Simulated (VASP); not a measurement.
# NbC2 (F-43m) in VASP: single point with PBE

Aim: the single point of NbC2 with PBE.

All numbers are computed with VASP 6.6.1; they aren't measurements. Logs are shortened: lines on timing, memory, paths and dates and some standing lists are left out, and cuts for length are marked.

## 1. The cell of the first run

Symmetry: F-43m, No. 216, cubic system. Conventional cell: a = 5.448 Å, b = 5.448 Å, c = 5.448 Å, α = 90.00°, β = 90.00°, γ = 90.00°. Nb (site symmetry -43m) has 10 C at 2.36 to 2.72 Å within 3.1 Å. C (site symmetry -43m) has 4 C at 2.36 Å and 6 Nb at 2.72 Å within 3.1 Å. Within 3.1 Å of C (site symmetry -43m) lie 4 Nb at 2.36 Å and 4 C at 2.36 Å.

The cell was generated, and may not be a known phase.

## 2. Single point, PBE

INCAR

```
SYSTEM = NbC2
PREC = Accurate ; ENCUT = 600
EDIFF = 1E-6 ; ISMEAR = 0
SIGMA = 0.1 ; LREAL = .FALSE.
LASPH = .TRUE. ; NELM = 120
ALGO = Normal ; ISIF = 2
LWAVE = .FALSE. ; LCHARG = .FALSE.
GGA = PE ; NBANDS = 18
GGA_COMPAT = .FALSE.
```

KPOINTS

```
Automatic mesh
0
G
  6 6 6
  0 0 0
```

POSCAR

```
NbC2
1.0
    0.0000000000      2.7241396400      2.7241396400
    2.7241396400      0.0000000000      2.7241396400
    2.7241396400      2.7241396400      0.0000000000
Nb C
1 2
Direct
    0.5000000000      0.5000000000      0.5000000000
    0.0000000000      0.0000000000      0.0000000000
    0.2500000000      0.2500000000      0.2500000000
```

Potentials or basis: VASP PAW PBE potentials, release 64 (Nb_sv, C).

Run with:

```console
$ cat potpaw_PBE.64/Nb_sv/POTCAR potpaw_PBE.64/C/POTCAR > POTCAR
$ mpirun -np 1 vasp_std > vasp.out
```

OUTCAR:

```text
SYSTEM = NbC2
   PREC = Accurate
   ENCUT = 600
   EDIFF = 1E-6
   ISMEAR = 0
   LREAL = .FALSE.
   LASPH = .TRUE.
   NELM = 120
   ISIF = 2
   GGA = PE

 ion  position               nearest neighbor table
   1  0.500  0.500  0.500-   3 2.36   3 2.36   3 2.36   3 2.36
   2  0.000  0.000  0.000-
   3  0.250  0.250  0.250-   1 2.36   1 2.36   1 2.36   1 2.36

  LATTYP: Found a face centered cubic cell.
 ALAT       =     5.4482792800

  Lattice vectors:

 A1 = (   0.0000000000,   2.7241396400,   2.7241396400)
 A2 = (   2.7241396400,   0.0000000000,   2.7241396400)
 A3 = (   2.7241396400,   2.7241396400,   0.0000000000)

Analysis of symmetry for initial positions (statically):
=====================================================================
 Subroutine PRICEL returns:
 Original cell was already a primitive cell.

 Routine SETGRP: Setting up the symmetry group for a
 face centered cubic supercell.

 Subroutine GETGRP returns: Found 24 space group operations
 (whereof 24 operations were pure point group operations)
 out of a pool of 48 trial point group operations.

The static configuration has the point symmetry T_d .

Analysis of symmetry for dynamics (positions and initial velocities):
=====================================================================
 Subroutine PRICEL returns:
 Original cell was already a primitive cell.

 Routine SETGRP: Setting up the symmetry group for a
 face centered cubic supercell.

 Subroutine GETGRP returns: Found 24 space group operations
 (whereof 24 operations were pure point group operations)
 out of a pool of 48 trial point group operations.

The dynamic configuration has the point symmetry T_d .

 Subroutine INISYM returns: Found 24 space group operations
 (whereof 24 operations are pure point group operations),
 and found     1 'primitive' translations

----------------------------------------------------------------------------------------

                                     Primitive cell

  volume of cell :      40.4313

  direct lattice vectors                    reciprocal lattice vectors
     0.000000000  2.724139640  2.724139640    -0.183544189  0.183544189  0.183544189
     2.724139640  0.000000000  2.724139640     0.183544189 -0.183544189  0.183544189
     2.724139640  2.724139640  0.000000000     0.183544189  0.183544189 -0.183544189

  length of vectors
     3.852515225  3.852515225  3.852515225     0.317907860  0.317907860  0.317907860

  position of ions in fractional coordinates (direct lattice)
     0.500000000  0.500000000  0.500000000
     0.000000000  0.000000000  0.000000000
     0.250000000  0.250000000  0.250000000

  ion indices of the primitive-cell ions
   primitive index   ion index
                 1           1
                 2           2
                 3           3

----------------------------------------------------------------------------------------

 KPOINTS: Automatic mesh

Automatic generation of k-mesh.
 Grid dimensions read from file:
 generate k-points for:    6    6    6

 Generating k-lattice:

  Cartesian coordinates                     Fractional coordinates (reciprocal lattice)
    -0.030590698  0.030590698  0.030590698     0.166666667  0.000000000  0.000000000
     0.030590698 -0.030590698  0.030590698     0.000000000  0.166666667  0.000000000
     0.030590698  0.030590698 -0.030590698     0.000000000  0.000000000  0.166666667

  Length of vectors
     0.052984643  0.052984643  0.052984643

  Shift w.r.t. Gamma in fractional coordinates (k-lattice)
     0.000000000  0.000000000  0.000000000

 Subroutine IBZKPT returns following result:
 ===========================================

 Found     16 irreducible k-points:

 Following reciprocal coordinates:
            Coordinates               Weight
  0.000000  0.000000  0.000000      1.000000
  0.166667  0.000000  0.000000      8.000000
  0.333333  0.000000  0.000000      8.000000
  0.500000  0.000000  0.000000      4.000000
  0.166667  0.166667  0.000000      6.000000
  0.333333  0.166667  0.000000     24.000000
[... 8 lines left out ...]
 -0.333333  0.333333  0.166667     24.000000
 -0.333333  0.500000  0.166667     12.000000
   k-points           NKPTS =     16   k-points in BZ     NKDIM =     16   number of bands    NBANDS=     18
   number of dos      NEDOS =    301   number of ions     NIONS =      3
   total plane-waves  NPLWV =  32768
   dimension x,y,z NGX =    32 NGY =   32 NGZ =   32
   dimension x,y,z NGXF=    64 NGYF=   64 NGZF=   64
   ions per type =               1   2
   NGX,Y,Z   is equivalent  to a cutoff of  13.81, 13.81, 13.81 a.u.
   NGXF,Y,Z  is equivalent  to a cutoff of  27.62, 27.62, 27.62 a.u.
 SYSTEM =  NbC2
   PREC   = accura    normal or accurate (medium, high low for compatibility)
   ISTART =      0    job   : 0-new  1-cont  2-samecut
   ICHARG =      2    charge: 1-file 2-atom 10-const
   ISPIN  =      1    spin polarized calculation?
   LNONCOLLINEAR =      F non collinear calculations
   LSORBIT =      F    spin-orbit coupling
   LASPH  =      T    aspherical Exc in radial PAW
   ENCUT  =  600.0 eV  44.10 Ry    6.64 a.u.   7.69  7.69  7.69*2*pi/ulx,y,z
   NELM   =    120;   NELMIN=  2; NELMDL= -5     # of ELM steps
   EDIFF  = 0.1E-05   stopping-criterion for ELM
   LREAL  =      F    real-space projection
   EDIFFG = 0.1E-04   stopping-criterion for IOM
   NSW    =      0    number of steps for IOM
   IBRION =     -1    ionic relax: 0-MD 1-quasi-New 2-CG
   NFREE  =      0    steps in history (QN), initial steepest desc. (CG)
   ISIF   =      2    stress and relaxation
   ISYM   =      2    0-nonsym 1-usesym 2-fastsym
   POTIM  = 0.5000    time-step for ionic-motion
   TEBEG  =    0.0;   TEEND  =   0.0 temperature during run
   PSTRESS=    0.0 pullay stress
   NELECT =      21.0000    total number of electrons
   NUPDOWN=      -1.0000    fix difference up-down
   EMIN   =  10.00;   EMAX   =-10.00  energy-range for DOS
   EFERMI =   0.00;   METHOD = LEGACY
   ISMEAR =     0;   SIGMA  =   0.10  broadening in eV -4-tet -1-fermi 0-gaus
   EFERMI_NEDOS =   21; number of points for ismear=-14 and -15
   IALGO  =     38    algorithm
   IMIX   =      4    mixing-type and parameters
     AMIX     =   0.40;   BMIX     =  1.00
     AMIX_MAG =   1.60;   BMIX_MAG =  1.00
  volume/ion in A,a.u.               =      13.48        90.95
  Fermi-wavevector in a.u.,A,eV,Ry     =   1.315958  2.486799 23.561813  1.731744
  Thomas-Fermi vector in A             =   2.446104
   LORBIT       =      0    0 simple, 1 ext, 2 COOP (PROOUT), +10 PAW based schemes
   GGA     = PE    functional components
   LHFCALC =     F    Hartree Fock is set to
   AEXX    =    0.0000 exact exchange contribution
   IVDW    =     0    specifies the selected vdW correction
   LEPSILON=     F    determine dielectric tensor
   LRPA    =     F    only Hartree local field effects (RPA)
 non-spin polarized calculation
 Gauss-broadening in eV      SIGMA  =   0.10
  energy-cutoff  :      600.00
  volume of cell :       40.43
 maximum number of plane-waves:      1363
   NGX = 15   NGY = 15   NGZ = 15

 number of electron      20.9999999 magnetization

 Free energy of the ion-electron system (eV)
  ---------------------------------------------------
  ext. energy  EPLUGINS =         0.00000000
  ---------------------------------------------------
  free energy    TOTEN  =       -22.92227413 eV

  energy without entropy =      -22.90789758  energy(sigma->0) =      -22.91508586

 E-fermi :   7.0687     XC(G=0): -11.2964

 val. band max:        6.9779027647   @ k =   0.5000   0.1667   0.0000
 cond. band min:       7.0940569031   @ k =   0.3333   0.1667   0.0000
 fundamental gap:      0.1161541384
 Fermi energy:         7.0686686418

 k-point     1 :       0.0000    0.0000    0.0000
  band No.  band energies     occupation
      1     -48.5472      2.00000
      2     -24.4948      2.00000
      3     -24.4948      2.00000
      4     -24.4948      2.00000
      5      -5.8613      2.00000
      6       2.0648      2.00000
[... 10 lines left out ...]
     17      12.8145      0.00000
     18      12.8145      0.00000

 k-point     2 :       0.1667    0.0000    0.0000
  band No.  band energies     occupation
      1     -48.5454      2.00000
      2     -24.5230      2.00000
      3     -24.4985      2.00000
      4     -24.4985      2.00000
      5      -5.5254      2.00000
      6       0.8526      2.00000
[... 10 lines left out ...]
     17      12.4134      0.00000
     18      12.9998      0.00000

 k-point     3 :       0.3333    0.0000    0.0000
  band No.  band energies     occupation
      1     -48.5420      2.00000
      2     -24.5788      2.00000
      3     -24.5058      2.00000
      4     -24.5058      2.00000
      5      -4.6578      2.00000
      6      -0.7941      2.00000
[... 10 lines left out ...]
     17      11.3903      0.00000
     18      14.8732      0.00000

 k-point     4 :       0.5000    0.0000    0.0000
  band No.  band energies     occupation
      1     -48.5402      2.00000
      2     -24.6064      2.00000
      3     -24.5094      2.00000
      4     -24.5094      2.00000
      5      -3.9626      2.00000
      6      -1.7328      2.00000
[... 207 lines left out ...]
      4     -24.5190      2.00000
      5      -4.0325      2.00000
      6      -1.6130      2.00000
[... 10 lines left out ...]
     17      11.9499      0.00000
     18      15.5378      0.00000

 k-point    15 :      -0.3333    0.3333    0.1667
  band No.  band energies     occupation
      1     -48.5385      2.00000
      2     -24.5829      2.00000
      3     -24.5508      2.00000
      4     -24.5253      2.00000
      5      -3.4323      2.00000
      6      -2.2600      2.00000
[... 10 lines left out ...]
     17      12.0604      0.00000
     18      15.5716      0.00000

 k-point    16 :      -0.3333    0.5000    0.1667
  band No.  band energies     occupation
      1     -48.5379      2.00000
      2     -24.5848      2.00000
      3     -24.5494      2.00000
      4     -24.5357      2.00000
      5      -2.9566      2.00000
      6      -2.8353      2.00000
[... 10 lines left out ...]
     17      12.1021      0.00000
     18      15.9597      0.00000

------------------------ aborting loop because EDIFF is reached ----------------------------------------

  FORCE on cell =-STRESS in cart. coord.  units (eV):
  Direction    XX          YY          ZZ          XY          YZ          ZX
  --------------------------------------------------------------------------------------
  -------------------------------------------------------------------------------------
  Total       -7.9260181     -7.9260181     -7.9260181      0.0000000     -0.0000000      0.0000000
  in kB     -314.0852563   -314.0852563   -314.0852563      0.0000000     -0.0000000      0.0000000
  external PRESSURE =    -314.0852563 kB  Pullay stress =       0.0000000 kB

 VOLUME and BASIS-vectors are now :
 -----------------------------------------------------------------------------
  energy-cutoff  :      600.00
  volume of cell :       40.43
      direct lattice vectors                 reciprocal lattice vectors
     0.000000000  2.724139640  2.724139640    -0.183544189  0.183544189  0.183544189
     2.724139640  0.000000000  2.724139640     0.183544189 -0.183544189  0.183544189
     2.724139640  2.724139640  0.000000000     0.183544189  0.183544189 -0.183544189

 POSITION                                       TOTAL-FORCE (eV/Angst)
 -----------------------------------------------------------------------------------
      2.72414      2.72414      2.72414         0.000000      0.000000      0.000000
      0.00000      0.00000      0.00000        -0.000000     -0.000000     -0.000000
      1.36207      1.36207      1.36207        -0.000000     -0.000000     -0.000000
 -----------------------------------------------------------------------------------
    total drift:                                0.000000      0.000000      0.000000

  FREE ENERGIE OF THE ION-ELECTRON SYSTEM (eV)
  ---------------------------------------------------
  free  energy   TOTEN  =       -22.9222741338 eV

  energy  without entropy=      -22.9078975767  energy(sigma->0) =      -22.91508586
```

Run time: 14 s. Hardware: 1 thread of Intel Xeon 8481C, shared host; peak memory 0.17 GiB.

Results:

* Free energy: -22.9223 eV
* Pressure: -31.4 GPa
* Band gap on the k mesh: zero (an odd number of electrons rules out a gap without spin polarisation)

Levels at points of the mesh, in eV from the Fermi level:
```csv
k point,band 8,band 9,band 10,band 11,band 12,band 13
"(0.00, 0.00, 0.00)",-3.42,-3.42,-0.44,-0.44,-0.44,0.32
"(0.50, 0.00, 0.00)",-4.14,-2.53,-0.25,-0.25,1.28,3.39
"(0.50, 0.50, 0.00)",-3.42,-2.39,-0.45,0.77,0.77,1.15
```

Caveat: the cell stands under tension; an odd number of electrons without spin polarisation forces a metal; a magnetic or distorted state may lie lower.

The gap in the log of VASP goes by the Fermi energy; the results here count the filled bands.